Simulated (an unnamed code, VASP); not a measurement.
# One calculation of CrO2, two programs

```xyz
3
Lattice="0.0000 2.3831 2.3831 2.3831 0.0000 2.3831 2.3831 2.3831 0.0000" Properties=species:S:1:pos:R:3 pbc="T T T"
Cr    0.0000    0.0000    0.0000
O     1.1915    1.1915    1.1915
O     3.5746    3.5746    3.5746
```

Alike in both runs: task relaxation of the atoms; functional PBE; k mesh 7 × 7 × 7; occupations fermi-dirac, width 0.05 eV; collinear spin.

|  | VASP | unnamed code |
| --- | --- | --- |
| version | VASP 6.6.1 | unnamed code |
| potentials or method | VASP PAW PBE potentials, release 64 (Cr_pv, O) | unnamed-code PAW |
| plane-wave cutoff (eV) | 520 | 420 |
| valence electrons in the cell | 24 | 26 |

```csv
,VASP,unnamed code,unnamed code less VASP
"gap on the k mesh at the Fermi level, each at its own relaxed structure (eV)",0.58,0.64,+0.053
net moment per atom (μB),0.67,0.67,0.000
size of the moment on the site where the two differ most (μB),2.20,1.91,-0.289
```

Site moments also hang on the region over which each program counts them. VASP's potentials hold 24 valence electrons a cell and the unnamed code's 26, so a difference there can come from the potentials and not from the codes.

Noted on VASP's run: the relaxation stopped at its first step, so nothing moved. Noted on the unnamed code's run: the relaxation stopped at its first step, so nothing moved; odd divisions of the mesh miss points on the zone boundary, where band edges often lie, so the gap on the mesh can be too wide.

How long it took:

- unnamed code: 1.5 s of wall time on 2 threads of an Arm Neoverse V1, started by `dft run input.yaml --threads 2 --pin off --max-ram 5632MiB --backend cpu --events-out ev --progress --plain --runs-dir out`.

Each run was timed once on a shared host, so it is rough. The unnamed code's time covers its whole relaxation. The unnamed code was a development build. These times show the scale of the cost.
